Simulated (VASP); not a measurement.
# CaSiN: relaxation of cell and atoms with PBE

CaSiN:

```
Ca Si N
1.0
     3.86904    0.00000    0.00000
     0.00000    3.86904    0.00000
     0.00000    0.00000    3.81798
Ca Si N
1 1 1
Direct
  0.50000 0.50000 0.00000
  0.00000 0.00000 0.00000
  0.50000 0.50000 0.50000
```

The cell was generated, and may not be a known phase.

* Program: VASP 6.6.1
* Task: relaxation of cell and atoms
* Functional: PBE
* Potentials or basis: VASP PAW PBE potentials, release 64 (Ca_sv, Si, N)
* Cutoff: 600 eV
* k mesh: 4 × 4 × 4
* Occupations: gaussian, width 0.1 eV
* Spin: no spin polarisation
* Dipole correction: no
* Further INCAR settings: ALGO = Normal; EDIFF = 1e-07; IBRION = 2; EDIFFG = -0.04; NSW = 90; ISIF = 3

The relaxed volume is 26.44 Å³/atom, the relaxed cell is a = 4.303 Å, b = 4.303 Å, c = 4.284 Å, α = 90.00°, β = 90.00°, γ = 90.00° and the space group after relaxing (to 0.1 Å) is P4/mmm (No. 123). The energy gained by relaxing is 386.7 meV/atom, the ionic steps are 8 and the pressure after relaxing is 0.0 GPa. The band gap on the k mesh is zero (an odd number of electrons rules out a gap without spin polarisation).

Stress tensor (GPa, compression positive):
```
-0.06  0.00  0.00
 0.00 -0.06  0.00
 0.00  0.00  0.03
```

Step by step:
| step | energy change (eV) | largest force (eV/Å) | pressure (GPa) | volume (Å³) |
| --- | --- | --- | --- | --- |
| 1 | 0.0000 | 0.0000 | 20.81 | 57.15 |
| 2 | -0.9436 | 0.0000 | -1.08 | 79.76 |
| 3 | -1.0200 | 0.0000 | 2.21 | 72.54 |
| 4 | -1.1424 | 0.0000 | 0.30 | 77.19 |
| 5 | -1.1590 | 0.0000 | -0.40 | 80.19 |
| 6 | -1.1592 | 0.0000 | -0.34 | 79.85 |
| 7 | -1.1600 | 0.0000 | 0.10 | 79.11 |
| 8 | -1.1602 | 0.0000 | -0.03 | 79.32 |

Final structure:
```xyz
3
Lattice="4.3029 0.0000 0.0000 0.0000 4.3029 0.0000 0.0000 0.0000 4.2842" Properties=species:S:1:pos:R:3 pbc="T T T"
Ca    2.1515    2.1515    0.0000
Si    0.0000    0.0000    0.0000
N     2.1515    2.1515    2.1421
```

Levels at points of the mesh, in eV from the Fermi level:
```tsv
k point	band 6	band 7	band 8	band 9	band 10	band 11	band 12	band 13
(0.00, 0.00, 0.00)	-7.00	-0.35	-0.35	0.15	1.55	1.55	1.88	2.64
(0.50, 0.00, 0.00)	-6.55	-1.55	-0.26	0.03	0.28	0.51	1.33	5.99
(0.50, 0.50, 0.00)	-6.42	-1.62	-1.62	0.58	0.98	0.98	1.91	4.87
(0.00, 0.00, 0.50)	-6.81	-1.67	-0.54	-0.54	-0.45	1.22	1.22	3.00
(0.50, 0.00, 0.50)	-6.19	-2.07	-1.93	-0.91	-0.44	0.48	1.33	5.32
(0.50, 0.50, 0.50)	-6.14	-1.70	-1.11	-1.11	-0.39	-0.39	0.15	5.04
```

Wall time 92 s on 1 thread of Intel Xeon 8481C (shared host), peak memory 0.19 GiB.

Caveat: the k points lie up to 0.37 Å⁻¹ apart in the final cell, too coarse for converged energies and pressures of a metal; the volume moved by over 15 % at a fixed basis, so the end points are rough; an odd number of electrons without spin polarisation forces a metal; a magnetic or distorted state may lie lower.
